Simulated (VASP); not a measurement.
Wanted: the native input for a VASP 6.6.1 run.

```yaml
Task: single point
Functional: r2SCAN
Potentials_or_basis: VASP PAW PBE potentials, release 64 (Ti_sv, B)
Cutoff: 550 eV
k_mesh: 12 × 12 × 10
Occupations: fermi-dirac, width 0.08 eV
Spin: no spin polarisation
Dipole_correction: no
Further_INCAR_settings: ALGO = Normal; EDIFF = 1e-06; NBANDS = 16
```

Crystal: TiB2 (AlB2 type).

```
Ti B
1.0
     2.74466    0.00000    0.00000
    -1.37233    2.37695    0.00000
     0.00000    0.00000    2.81823
Ti B
1 2
Direct
  0.00000 0.00000 0.00000
  0.33333 0.66667 0.50000
  0.66667 0.33333 0.50000
```

These files were run (other wordings do the same):

POSCAR

```
TiB2
1.0
    2.7446612370      0.0000000000      0.0000000000
   -1.3723306185      2.3769463561      0.0000000000
    0.0000000000      0.0000000000      2.8182286772
Ti B
1 2
Direct
    0.0000000000      0.0000000000      0.0000000000
    0.3333333333      0.6666666667      0.5000000000
    0.6666666667      0.3333333333      0.5000000000
```

INCAR.step1

```
SYSTEM = TiB2
PREC = Accurate
ENCUT = 550
ISMEAR = -1
SIGMA = 0.08
LREAL = .FALSE.
LASPH = .TRUE.
NELM = 120
NBANDS = 16
GGA = PE
ALGO = Normal
EDIFF = 1E-5
LWAVE = .TRUE.
LCHARG = .FALSE.
GGA_COMPAT = .FALSE.
```

INCAR.step2

```
SYSTEM = TiB2
PREC = Accurate
ENCUT = 550
EDIFF = 1E-6
ISMEAR = -1
SIGMA = 0.08
LREAL = .FALSE.
LASPH = .TRUE.
NELM = 120
ALGO = Normal
ISIF = 2
LWAVE = .FALSE.
LCHARG = .TRUE.
METAGGA = R2SCAN
LMIXTAU = .TRUE.
LELF = .TRUE.
LVHAR = .TRUE.
NBANDS = 16
ISTART = 1
GGA_COMPAT = .FALSE.
```

KPOINTS

```
regular mesh
0
G
  12 12 10
  0 0 0
```

Potentials or basis: VASP PAW PBE potentials, release 64 (Ti_sv, B).

Command:

```console
$ cat potpaw_PBE.64/Ti_sv/POTCAR potpaw_PBE.64/B/POTCAR > POTCAR
$ cp INCAR.step1 INCAR
$ mpirun -np 1 vasp_std > vasp.out
$ cp INCAR.step2 INCAR
$ mpirun -np 1 vasp_std > vasp.out
```

Results of the run:

| Property | Result |
| --- | --- |
| Pressure | 160.8 GPa |
| Band gap on the k mesh | zero (bands 9 and 10 overlap by 1.10 eV) |

Caveat: the cell stands under pressure; the PAW data sets were made with another functional, which shifts forces and pressure a little.

Run time: 110 s on 1 thread of Intel Xeon 8481C, with other jobs on the host, peak memory 0.17 GiB.
